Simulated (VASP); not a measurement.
# BAs3 in VASP: notebook

BAs3 is run at these levels: PBE; tasks: single point.

Program: VASP 6.6.1. These are calculated values, not measurements. Logs are shortened: lines on timing, memory, paths and dates and some standing lists are left out, and cuts for length are marked.

## 1. The cell of the first run

The cell holds a disordered packing, 20 atoms: a = 7.116 Å, b = 7.459 Å, c = 7.561 Å, α = 89.01°, β = 91.18°, γ = 88.09°.

## 2. Single point, PBE

Contents of INCAR:

```
SYSTEM = BAs3
ALGO = Normal
EDIFF = 1E-6
ENCUT = 420
GGA = PE
GGA_COMPAT = .False.
ISIF = 2
ISMEAR = -1
ISYM = -1
LASPH = .True.
LCHARG = .True.
LELF = .True.
LREAL = Auto
LVHAR = .True.
LWAVE = .False.
NBANDS = 61
NELM = 120
PREC = Accurate
SIGMA = 0.3447
```

Contents of KPOINTS:

```
explicit points
1
Reciprocal
  0.25000000   0.25000000   0.25000000 1
```

Contents of POSCAR:

```
BAs3
1.0
    7.1150020000      0.1216840000     -0.0762260000
    0.1216840000      7.4579790000      0.0655730000
   -0.0762260000      0.0655730000      7.5605040000
B As
5 15
Direct
    0.0201100995      0.4870443319      0.9693398687
    0.3218956600      0.5634966807      0.3966729798
    0.9964474789      0.4144739826      0.1717479289
    0.3219261119      0.2799228047      0.4568396183
    0.1000281106      0.5740668309      0.3105365011
    0.6730053440      0.4341777292      0.2038130221
    0.9943911238      0.3443529080      0.4125898491
    0.6323230568      0.9574368619      0.1077789854
    0.7644467309      0.6450477258     -0.0437120327
    1.0584719113      0.2833025610      0.7296349663
    0.6172385848      0.3866816773      0.5706024031
    0.1925561487      0.9980239269      0.8815748741
    0.3525032169      0.7503535525      0.0441334304
    0.9766734177      0.8931872337      0.2721370085
    0.2689604416      0.3565101093      0.2201959474
    0.1729784783      0.8133746577      0.5781216492
    0.3160565336      0.9847265687      0.2745170494
    0.8399871649      0.6593591770      0.5515548570
    0.6910645970      0.8472109294      0.7560150656
    0.5936417198      0.2156182735      0.9373483827
```

Potentials or basis: VASP PAW PBE potentials, release 64 (B, As).

The run is started by

```
> cat potpaw_PBE.64/B/POTCAR potpaw_PBE.64/As/POTCAR > POTCAR
> mpirun -np 1 vasp_std > vasp.out
```

OUTCAR:

```text
SYSTEM = BAs3
   EDIFF = 1E-6
   ENCUT = 420
   GGA = PE
   ISIF = 2
   ISMEAR = -1
   ISYM = -1
   LASPH = .True.
   LREAL = Auto
   NELM = 120
   PREC = Accurate

 ion  position               nearest neighbor table
   1  0.020  0.487  0.969-   3 1.63   9 2.13  10 2.40
   2  0.322  0.563  0.397-   5 1.69  15 2.10   4 2.16
   3  0.996  0.414  0.172-   1 1.63   5 1.77   7 1.89  15 2.00   6 2.32
   4  0.322  0.280  0.457-  15 1.90   2 2.16   7 2.38  11 2.42
   5  0.100  0.574  0.311-   2 1.69   3 1.77   7 2.04  15 2.12  14 2.52
   6  0.673  0.434  0.204-   3 2.32   9 2.53  20 2.68   7 2.81  11 2.83
   7  0.994  0.344  0.413-   3 1.89   5 2.04   4 2.38  10 2.46  15 2.46  18 2.79   6 2.81
   8  0.632  0.957  0.108-  20 2.30  13 2.60  17 2.61  14 2.75   9 2.76  19 2.83
   9  0.764  0.645  0.956-   1 2.13  19 2.16   6 2.53   8 2.76
  10  0.058  0.283  0.730-   1 2.40   7 2.46  12 2.55
  11  0.617  0.387  0.571-   4 2.42  18 2.62   6 2.83
  12  0.193  0.998  0.882-  13 2.44  10 2.55  16 2.70
  13  0.353  0.750  0.044-  12 2.44  17 2.50   8 2.60
  14  0.977  0.893  0.272-   5 2.52  17 2.53  16 2.72   8 2.75  18 2.92
  15  0.269  0.357  0.220-   4 1.90   3 2.00   2 2.10   5 2.12   7 2.46  17 2.80
  16  0.173  0.813  0.578-  18 2.67  12 2.70  14 2.72  17 2.83
  17  0.316  0.985  0.275-  13 2.50  14 2.53   8 2.61  15 2.80  16 2.83
  18  0.840  0.659  0.552-  19 2.35  11 2.62  16 2.67   7 2.79  14 2.92
  19  0.691  0.847  0.756-   9 2.16  18 2.35   8 2.83
  20  0.594  0.216  0.937-   8 2.30   6 2.68

IMPORTANT INFORMATION: All symmetrisations will be switched off!
NOSYMM: (Re-)initialisation of all symmetry stuff for point group C_1.

----------------------------------------------------------------------------------------

                                     Primitive cell

  volume of cell :     401.0000

  direct lattice vectors                    reciprocal lattice vectors
     7.115002000  0.121684000 -0.076226000     0.140602950 -0.002306710  0.001437584
     0.121684000  7.457979000  0.065573000    -0.002306710  0.134132652 -0.001186602
    -0.076226000  0.065573000  7.560504000     0.001437584 -0.001186602  0.132291100

  length of vectors
     7.116450721  7.459259855  7.561172591     0.140629219  0.134157732  0.132304232

  position of ions in fractional coordinates (direct lattice)
     0.020110100  0.487044332  0.969339869
     0.321895660  0.563496681  0.396672980
     0.996447479  0.414473983  0.171747929
     0.321926112  0.279922805  0.456839618
     0.100028111  0.574066831  0.310536501
     0.673005344  0.434177729  0.203813022
[... 12 lines left out ...]
     0.691064597  0.847210929  0.756015066
     0.593641720  0.215618273  0.937348383

  ion indices of the primitive-cell ions
   primitive index   ion index
                 1           1
                 2           2
                 3           3
                 4           4
                 5           5
                 6           6
[... 12 lines left out ...]
                19          19
                20          20

----------------------------------------------------------------------------------------

 KPOINTS: explicit points

Read explicit list of k-points.

 Found      1 k-points:

 Following reciprocal coordinates:
            Coordinates               Weight
  0.250000  0.250000  0.250000      1.000000
   k-points           NKPTS =      1   k-points in BZ     NKDIM =      1   number of bands    NBANDS=     61
   number of dos      NEDOS =    301   number of ions     NIONS =     20
   total plane-waves  NPLWV = 129600
   dimension x,y,z NGX =    48 NGY =   50 NGZ =   54
   dimension x,y,z NGXF=    96 NGYF=  100 NGZF=  108
   ions per type =               5  15
   NGX,Y,Z   is equivalent  to a cutoff of  11.21, 11.14, 11.87 a.u.
   NGXF,Y,Z  is equivalent  to a cutoff of  22.43, 22.29, 23.75 a.u.
 SYSTEM =  BAs3
   PREC   = accura    normal or accurate (medium, high low for compatibility)
   ISTART =      0    job   : 0-new  1-cont  2-samecut
   ICHARG =      2    charge: 1-file 2-atom 10-const
   ISPIN  =      1    spin polarized calculation?
   LNONCOLLINEAR =      F non collinear calculations
   LSORBIT =      F    spin-orbit coupling
   LASPH  =      T    aspherical Exc in radial PAW
   ENCUT  =  420.0 eV  30.87 Ry    5.56 a.u.  11.89 12.46 12.63*2*pi/ulx,y,z
   NELM   =    120;   NELMIN=  2; NELMDL= -5     # of ELM steps
   EDIFF  = 0.1E-05   stopping-criterion for ELM
   LREAL  =      T    real-space projection
   EDIFFG = 0.1E-04   stopping-criterion for IOM
   NSW    =      0    number of steps for IOM
   IBRION =     -1    ionic relax: 0-MD 1-quasi-New 2-CG
   NFREE  =      0    steps in history (QN), initial steepest desc. (CG)
   ISIF   =      2    stress and relaxation
   ISYM   =     -1    0-nonsym 1-usesym 2-fastsym
   POTIM  = 0.5000    time-step for ionic-motion
   TEBEG  =    0.0;   TEEND  =   0.0 temperature during run
   PSTRESS=    0.0 pullay stress
   NELECT =      90.0000    total number of electrons
   NUPDOWN=      -1.0000    fix difference up-down
   EMIN   =  10.00;   EMAX   =-10.00  energy-range for DOS
   EFERMI =   0.00;   METHOD = LEGACY
   ISMEAR =    -1;   SIGMA  =   0.34  broadening in eV -4-tet -1-fermi 0-gaus
   EFERMI_NEDOS =   21; number of points for ismear=-14 and -15
   IALGO  =     38    algorithm
   IMIX   =      4    mixing-type and parameters
     AMIX     =   0.40;   BMIX     =  1.00
     AMIX_MAG =   1.60;   BMIX_MAG =  1.00
  volume/ion in A,a.u.               =      20.05       135.30
  Fermi-wavevector in a.u.,A,eV,Ry     =   0.994888  1.880066 13.467077  0.989802
  Thomas-Fermi vector in A             =   2.126870
   LORBIT       =      0    0 simple, 1 ext, 2 COOP (PROOUT), +10 PAW based schemes
   GGA     = PE    functional components
   LHFCALC =     F    Hartree Fock is set to
   AEXX    =    0.0000 exact exchange contribution
   IVDW    =     0    specifies the selected vdW correction
   LEPSILON=     F    determine dielectric tensor
   LRPA    =     F    only Hartree local field effects (RPA)
 non-spin polarized calculation
  energy-cutoff  :      420.00
  volume of cell :      401.00
 maximum number of plane-waves:      7849
 NGX is ok and might be reduce to    48
   NGX = 23   NGY = 25   NGZ = 25

 number of electron      90.0000014 magnetization

 Free energy of the ion-electron system (eV)
  ---------------------------------------------------
  ext. energy  EPLUGINS =         0.00000000
  ---------------------------------------------------
  free energy    TOTEN  =       -86.37263839 eV

  energy without entropy =      -82.59691697  energy(sigma->0) =      -84.48477768

 E-fermi :   4.2216     XC(G=0):  -9.5521

 val. band max:        4.1588596690   @ k =   0.2500   0.2500   0.2500
 cond. band min:       4.3254558682   @ k =   0.2500   0.2500   0.2500
 fundamental gap:      0.1665961993
 Fermi energy:         4.2216281668

 k-point     1 :       0.2500    0.2500    0.2500
  band No.  band energies     occupation
      1     -12.1068      2.00000
      2     -10.2794      2.00000
      3      -9.5151      2.00000
      4      -8.9706      2.00000
      5      -8.4498      2.00000
      6      -8.1390      2.00000
[... 49 lines left out ...]
     56       6.3770      0.00384
     57       6.5477      0.00234
 [bands above 57 left out]

------------------------ aborting loop because EDIFF is reached ----------------------------------------

  FORCE on cell =-STRESS in cart. coord.  units (eV):
  Direction    XX          YY          ZZ          XY          YZ          ZX
  --------------------------------------------------------------------------------------
  -------------------------------------------------------------------------------------
  Total       14.6676934     12.6374101     25.9131568     -4.3373404    -11.3953349     -2.0450842
  in kB       58.6041072     50.4922018    103.5348490    -17.3296477    -45.5295467     -8.1710418
  external PRESSURE =      70.8770526 kB  Pullay stress =       0.0000000 kB

 VOLUME and BASIS-vectors are now :
 -----------------------------------------------------------------------------
  energy-cutoff  :      420.00
  volume of cell :      401.00
      direct lattice vectors                 reciprocal lattice vectors
     7.115002000  0.121684000 -0.076226000     0.140602950 -0.002306710  0.001437584
     0.121684000  7.457979000  0.065573000    -0.002306710  0.134132652 -0.001186602
    -0.076226000  0.065573000  7.560504000     0.001437584 -0.001186602  0.132291100

 POSITION                                       TOTAL-FORCE (eV/Angst)
 -----------------------------------------------------------------------------------
      0.12846      3.69838      7.35910        -0.816707     -0.154652     -1.702817
      2.32862      4.26773      3.01146        -0.349549      0.155776      1.012753
      7.12707      3.22365      1.24972        -1.091189      1.368798     -2.432267
      2.28974      2.15679      3.44775         0.696974      0.271852      2.958900
      0.75788      4.31391      2.37783        -0.116576      2.647891     -0.094012
      4.82573      3.33335      1.51810        -0.479771     -0.252524     -0.444265
[... 12 lines left out ...]
      4.96239      6.45215      5.71873        -1.574876      2.651336     -2.578984
      4.17855      1.74178      7.05571        -0.158343      1.364268     -0.503957
 -----------------------------------------------------------------------------------
    total drift:                               -0.016825     -0.001035     -0.000579

  FREE ENERGIE OF THE ION-ELECTRON SYSTEM (eV)
  ---------------------------------------------------
  free  energy   TOTEN  =       -86.3726383885 eV

  energy  without entropy=      -82.5969169682  energy(sigma->0) =      -84.48477768
```

Run time: 43 s. Hardware: 1 thread of Intel Xeon 6975P-C (Granite Rapids), shared host; peak memory 0.31 GiB.

Results:

```
Free energy   : -86.3726 eV
Pressure      : 7.1 GPa
Largest force : 5.874 eV/Å
```

Forces in eV/Å, atoms in the order of the input:
```
B   -0.817 -0.155 -1.703
B   -0.350  0.156  1.013
B   -1.091  1.369 -2.432
B    0.697  0.272  2.959
B   -0.117  2.648 -0.094
As  -0.480 -0.253 -0.444
As  -1.364 -2.561  3.432
As   0.458 -0.771  1.393
As   2.014 -2.207  1.505
As   1.089  0.639  2.069
As  -1.894 -0.514 -0.610
As  -0.717  0.531 -0.702
As  -0.197 -0.842 -0.190
As  -0.337 -1.029  0.669
As   3.383 -1.402 -4.592
As   0.755 -0.567 -0.090
As   0.246  0.086  1.387
As   0.453  0.584 -0.485
As  -1.575  2.651 -2.579
As  -0.158  1.364 -0.504
```

Caveat: the atoms stand as in a frame of molecular dynamics.

## 3. Single point, PBE

Contents of INCAR:

```
PREC = Accurate
ENCUT = 420
EDIFF = 1E-6
ISMEAR = -1
SIGMA = 0.3447
LREAL = Auto
LASPH = T
NELM = 120
ALGO = Normal
ISIF = 2
LWAVE = F
LCHARG = T
GGA = PE
LELF = T
LVHAR = T
NBANDS = 61
ISYM = -1
GGA_COMPAT = F
```

KPOINTS is that of step 2.

Contents of POSCAR:

```
BAs3
1.0
    7.1150020000      0.1216840000     -0.0762260000
    0.1216840000      7.4579790000      0.0655730000
   -0.0762260000      0.0655730000      7.5605040000
B As
5 15
Direct
   -0.0051759986      0.4969208004      0.8949711377
    0.2472435859      0.5522861435      0.4632539485
    0.9342049872      0.5128339393      0.1286573818
    0.3392461917      0.3778426282      0.5347746798
    0.0584443407      0.6015576091      0.3090485821
    0.6636666736      0.4267896071      0.1934402496
    0.9825792825      0.3332906940      0.4516924027
    0.6051319395      0.9565991268      0.1322484206
    0.7394701868      0.6496658673     -0.0715398981
    1.0949220888      0.2908417857      0.7251547202
    0.5887890005      0.3666397580      0.5713812679
    0.1794033664      1.0207173769      0.8763320144
    0.3804691187      0.7480467856      0.0339892641
    0.9743732410      0.8623571314      0.3022278978
    0.2930319594      0.3517103225      0.2142116390
    0.1914504678      0.7641825969      0.5751876803
    0.3253327593      0.9840759932      0.3012690688
    0.8313630698      0.6677497465      0.5405552497
    0.6610648261      0.8827724301      0.7167087394
    0.6141116611      0.2116864550      0.9038064605
```

Potentials or basis: VASP PAW PBE potentials, release 64 (B, As).

The run is started by

```
> cat potpaw_PBE.64/B/POTCAR potpaw_PBE.64/As/POTCAR > POTCAR
> mpirun -np 1 vasp_std > vasp.out
```

OUTCAR:

```text
PREC = Accurate
   ENCUT = 420
   EDIFF = 1E-6
   ISMEAR = -1
   LREAL = Auto
   LASPH = T
   NELM = 120
   ISIF = 2
   GGA = PE
   ISYM = -1

 ion  position               nearest neighbor table
   1  0.995  0.497  0.895-   3 1.83  10 2.13   9 2.13
   2  0.247  0.552  0.463-   4 1.52   5 1.79  16 1.84  15 2.45   7 2.54
   3  0.934  0.513  0.129-   5 1.76   1 1.83   6 2.11   9 2.24
   4  0.339  0.378  0.535-   2 1.52  11 1.79  10 2.38  15 2.45
   5  0.058  0.602  0.309-   3 1.76   2 1.79  14 2.02   7 2.34  18 2.45
   6  0.664  0.427  0.193-   3 2.11   9 2.66  15 2.72  20 2.76
   7  0.983  0.333  0.452-  10 2.22   5 2.34   2 2.54  18 2.78  15 2.88
   8  0.605  0.957  0.132-  13 2.38  17 2.39  20 2.55
   9  0.739  0.650  0.928-   1 2.13   3 2.24  19 2.39   6 2.66  13 2.77
  10  0.095  0.291  0.725-   1 2.13   7 2.22  12 2.35   4 2.38
  11  0.589  0.367  0.571-   4 1.79  20 2.75  18 2.89
  12  0.179  0.021  0.876-  10 2.35  13 2.69
  13  0.380  0.748  0.034-   8 2.38  12 2.69  17 2.73   9 2.77
  14  0.974  0.862  0.302-   5 2.02  18 2.54  16 2.63  17 2.69
  15  0.293  0.352  0.214-   2 2.45   4 2.45   6 2.72  17 2.81   7 2.88
  16  0.191  0.764  0.575-   2 1.84  14 2.63  18 2.69  17 2.82
[... 154 lines left out ...]
      2      -9.8178      2.00000
      3      -9.4669      2.00000
      4      -9.0320      2.00000
      5      -8.4634      2.00000
      6      -7.9130      2.00000
[... 49 lines left out ...]
     56       6.4892      0.00287
     57       6.6075      0.00204
 [bands above 57 left out]

------------------------ aborting loop because EDIFF is reached ----------------------------------------

  FORCE on cell =-STRESS in cart. coord.  units (eV):
  Direction    XX          YY          ZZ          XY          YZ          ZX
  --------------------------------------------------------------------------------------
  -------------------------------------------------------------------------------------
  Total       17.9576370     16.4394442     13.7349009     -5.4636775     -6.0244404      3.0165011
  in kB       71.7489283     65.6830575     54.8771768    -21.8298768    -24.0703796     12.0522939
  external PRESSURE =      64.1030542 kB  Pullay stress =       0.0000000 kB

 VOLUME and BASIS-vectors are now :
 -----------------------------------------------------------------------------
  energy-cutoff  :      420.00
  volume of cell :      401.00
      direct lattice vectors                 reciprocal lattice vectors
     7.115002000  0.121684000 -0.076226000     0.140602950 -0.002306710  0.001437584
     0.121684000  7.457979000  0.065573000    -0.002306710  0.134132652 -0.001186602
    -0.076226000  0.065573000  7.560504000     0.001437584 -0.001186602  0.132291100

 POSITION                                       TOTAL-FORCE (eV/Angst)
 -----------------------------------------------------------------------------------
      7.07042      3.88577      6.72319        -0.991660     -0.196249      1.326289
      1.79103      4.17940      3.51980        -1.521560     -1.002691     -3.436936
      6.69947      3.94682      0.93513         1.666261     -0.007039     -1.074207
      2.41895      2.89429      4.04208        -2.848650     -1.638968      0.224468
      0.46547      4.51378      2.37155         0.541252     -1.539400     -0.951913
      4.75918      3.27643      1.43990         0.123956     -0.562288     -0.029629
[... 12 lines left out ...]
      4.75626      6.71114      5.42618        -0.559106      1.187512     -0.626488
      4.32627      1.71275      6.80030         0.201930      0.042058      0.120149
 -----------------------------------------------------------------------------------
    total drift:                               -0.022920      0.004285      0.002073

  FREE ENERGIE OF THE ION-ELECTRON SYSTEM (eV)
  ---------------------------------------------------
  free  energy   TOTEN  =       -89.6719539336 eV

  energy  without entropy=      -85.9042197445  energy(sigma->0) =      -87.78808684
```

stdout:

```text
POSCAR found type information on POSCAR B As
 POSCAR found :  2 types and      20 ions
 scaLAPACK will be used
 LDA part: xc-table for (Slater+PW92), standard interpolation
 POSCAR, INCAR and KPOINTS ok, starting setup
 FFT: planning ... GRIDC
 FFT: planning ... GRID_SOFT
 FFT: planning ... GRID
 WAVECAR not read
 entering main loop
```

Run time: 36 s. Hardware: 1 thread of Intel Xeon 6975P-C (Granite Rapids), shared host; peak memory 0.31 GiB.

What came out:

| Property | Result |
| --- | --- |
| Free energy | -89.6720 eV |
| Pressure | 6.4 GPa |
| Largest force | 4.821 eV/Å |

Forces on the atoms (eV/Å):
```
B   -0.992 -0.196  1.326
B   -1.522 -1.003 -3.437
B    1.666 -0.007 -1.074
B   -2.849 -1.639  0.224
B    0.541 -1.539 -0.952
As   0.124 -0.562 -0.030
As  -1.020 -0.051 -3.586
As   1.528  0.160 -0.131
As   1.013 -0.749 -0.289
As   1.613  0.798  3.023
As   3.756 -0.843  1.292
As   0.286 -1.030  0.404
As  -0.987 -0.115  0.180
As  -0.665  1.015  0.094
As  -0.701  0.224  0.293
As  -0.529  3.983  2.664
As  -0.555 -0.075  0.398
As  -0.351  0.400  0.105
As  -0.559  1.188 -0.626
As   0.202  0.042  0.120
```

Levels at points of the mesh, in eV from the Fermi level:
```tsv
k point	band 43	band 44	band 45	band 46	band 47	band 48
(0.25, 0.25, 0.25)	-0.47	-0.31	-0.16	0.20	0.34	0.55
```

Caveat: the atoms stand as in a frame of molecular dynamics.

[end of part 1 of 2]
